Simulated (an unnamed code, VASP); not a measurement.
## ZrSiO in VASP and in the unnamed code

The input INCAR:

```
SYSTEM = ZrSiO
PREC = Accurate
ENCUT = 520
EDIFF = 1E-7
ISMEAR = -1
SIGMA = 0.05
LREAL = .False.
LASPH = .True.
NELM = 80
ALGO = Normal
ISIF = 2
LWAVE = .False.
LCHARG = .True.
GGA = PE
LELF = .True.
LVHAR = .True.
NBANDS = 31
```

Contents of KPOINTS:

```
regular mesh
0
Gamma
  8 8 4
  0 0 0
```

POSCAR

```
ZrSiO
1.0
    3.3199900000      0.0000000000      0.0000000000
    0.0000000000      3.3199900000      0.0000000000
    0.0000000000      0.0000000000      7.3518450000
Zr Si O
2 2 2
Direct
    0.5093070000      0.0000440000      0.3086730000
    0.0117240000      0.4942030000      0.6876970000
   -0.0120560000      0.0082020000     -0.0037770000
    0.5077190000      0.5064560000      0.0049120000
    0.5091140000     -0.0096020000      0.6145160000
    0.0029400000      0.4933980000      0.3881550000
```

input.yaml

```yaml
crystal:
  lattice:
    - [3.31999, 0.0, 0.0]
    - [0.0, 3.31999, 0.0]
    - [0.0, 0.0, 7.351845]
  atoms:
    - { symbol: Zr, position: [0.509307, 4.4e-05, 0.308673] }
    - { symbol: Zr, position: [0.011724, 0.494203, 0.687697] }
    - { symbol: Si, position: [-0.012056, 0.008202, -0.003777] }
    - { symbol: Si, position: [0.507719, 0.506456, 0.004912] }
    - { symbol: O, position: [0.509114, -0.009602, 0.614516] }
    - { symbol: O, position: [0.00294, 0.493398, 0.388155] }
hamiltonian:
  xc: pbe
  pseudopotentials: { kind: paw }
kpoints:
  mp_grid: { grid: [8, 8, 4] }
scf:
  occupations: { method: fermi_dirac, width: 0.05 }
output:
  forces: true
  stress: true
  eigenvalues: true
```

Change from the starting cell: atoms moved at random, drawn with an rms of 0.05 Å.

Alike in both runs: task single point; functional PBE; k mesh 8 × 8 × 4; occupations fermi-dirac, width 0.05 eV; no spin polarisation.

|  | VASP | unnamed code |
| --- | --- | --- |
| version | VASP 6.6.1 | unnamed code |
| potentials or method | VASP PAW PBE potentials, release 64 (Zr_sv, Si, O) | unnamed-code PAW |
| plane-wave cutoff (eV) | 520 | 420 |
| valence electrons in the cell | 44 | 44 |

|  | VASP | unnamed code | unnamed code less VASP |
| --- | --- | --- | --- |
| gap on the k mesh at the Fermi level (eV) | none | none | - |
| pressure (GPa) | -1.4 | -1.5 | -0.09 |
| traceless stress, the component that is largest in VASP (GPa) | -0.79 | -0.87 | -0.079 |
| rms of the force components (eV/Å) | 0.329 | 0.328 | -0.0002 |

Atom by atom the forces differ by 0.009 eV/Å (rms over components). A gap of «none» marks a metal or a gap that the smearing closes.

Cost of the runs:

|  | VASP | unnamed code |
| --- | --- | --- |
| wall time | not given | 25 s |
| run on | 1 core | 2 threads |
| processor | Intel Xeon 8259CL | Arm Neoverse N1 |
| launch command | `mpirun -np 1 vasp_std > vasp.out` | `dft run input.yaml --threads 2 --pin off --max-ram 5120MiB --backend cpu --events-out ev --progress --plain --runs-dir out` |

Each time is that of a single run on a shared host, so it is rough. A time includes anything else that the run computed. The unnamed code was a development build. These times show the scale of the cost.
